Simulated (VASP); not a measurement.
**PrAlF: relaxation of cell and atoms with PBE**

The system is PrAlF.

```xyz
3
Lattice="3.3067 0.0000 0.0000 0.0000 3.3067 0.0000 0.0000 0.0000 4.6449" Properties=species:S:1:pos:R:3 pbc="T T T"
Pr    1.6533    1.6533    0.0000
Al    1.6533    1.6533    2.3224
F     0.0000    0.0000    0.0000
```

The cell was generated, and may not be a known phase.

```
Program                : VASP 6.6.1
Task                   : relaxation of cell and atoms
Functional             : PBE
Potentials or basis    : VASP PAW PBE potentials, release 64 (Pr_3, Al, F), 4f in core
Cutoff                 : 600 eV
k mesh                 : 6 × 6 × 4
Occupations            : gaussian, width 0.1 eV
Spin                   : no spin polarisation
Dipole correction      : no
Further INCAR settings : ALGO = Normal; EDIFF = 1e-07; IBRION = 2; EDIFFG = -0.04; NSW = 90; ISIF = 3
```

- Relaxed volume: 24.25 Å³/atom
- Relaxed cell: a = 3.465 Å, b = 3.465 Å, c = 6.059 Å, α = 90.00°, β = 90.00°, γ = 90.00°
- Space group after relaxing (to 0.1 Å): P4/mmm (No. 123)
- Energy gained by relaxing: 1202.9 meV/atom
- Ionic steps: 8
- Pressure after relaxing: 0.0 GPa
- Band gap on the k mesh: zero (an odd number of electrons rules out a gap without spin polarisation)

Step by step:
```csv
step,energy change (eV),largest force (eV/Å),pressure (GPa),volume (Å³)
1,0.0000,0.0000,40.09,50.79
2,-3.0282,0.0000,-8.40,85.66
3,-3.6033,0.0000,1.13,71.37
4,-3.6082,0.0000,0.15,72.53
5,-3.6076,0.0000,0.54,72.06
6,-3.6082,0.0000,0.20,72.45
7,-3.6082,0.0000,0.26,72.39
8,-3.6087,0.0000,-0.04,72.74
```

Final structure:
```
Pr Al F
1.0
     3.46483    0.00000    0.00000
     0.00000    3.46483    0.00000
     0.00000    0.00000    6.05949
Pr Al F
1 1 1
Cartesian
  1.7324 1.7324 6.0595
  1.7324 1.7324 3.0297
  0.0000 3.4648 0.0000
```

Levels at points of the mesh, in eV from the Fermi level:
| k point | band 9 | band 10 | band 11 | band 12 | band 13 | band 14 |
| --- | --- | --- | --- | --- | --- | --- |
| (0.00, 0.00, 0.00) | -6.13 | -1.41 | 0.12 | 1.50 | 2.99 | 3.04 |
| (0.50, 0.00, 0.00) | -4.31 | -1.43 | 0.40 | 1.56 | 1.79 | 3.97 |
| (0.50, 0.50, 0.00) | -2.54 | -0.07 | -0.07 | 0.25 | 0.25 | 2.19 |
| (0.00, 0.00, 0.50) | -5.25 | -2.41 | -1.39 | 1.55 | 2.57 | 2.57 |
| (0.50, 0.00, 0.50) | -3.46 | -1.73 | -1.11 | 1.82 | 2.61 | 3.28 |
| (0.50, 0.50, 0.50) | -1.30 | -1.19 | -1.19 | -0.05 | 2.91 | 2.91 |

It took 2.4 min on 1 thread of Intel(R) Xeon(R) Platinum 8375C CPU @ 2.90GHz (Ice Lake) (shared host), peak memory 0.2 GiB.

Caveat: the volume moved by over 15 % at a fixed basis, so the end points are rough; spin-orbit coupling is left out, which moves the levels of the heavy elements; the 4f electrons are frozen in the core, so they carry no moment and show no levels; an odd number of electrons without spin polarisation forces a metal; a magnetic or distorted state may lie lower; the run has no spin polarisation. With open d or f shells a metallic result of PBE can be an artefact of self-interaction; +U or a hybrid may open a gap.
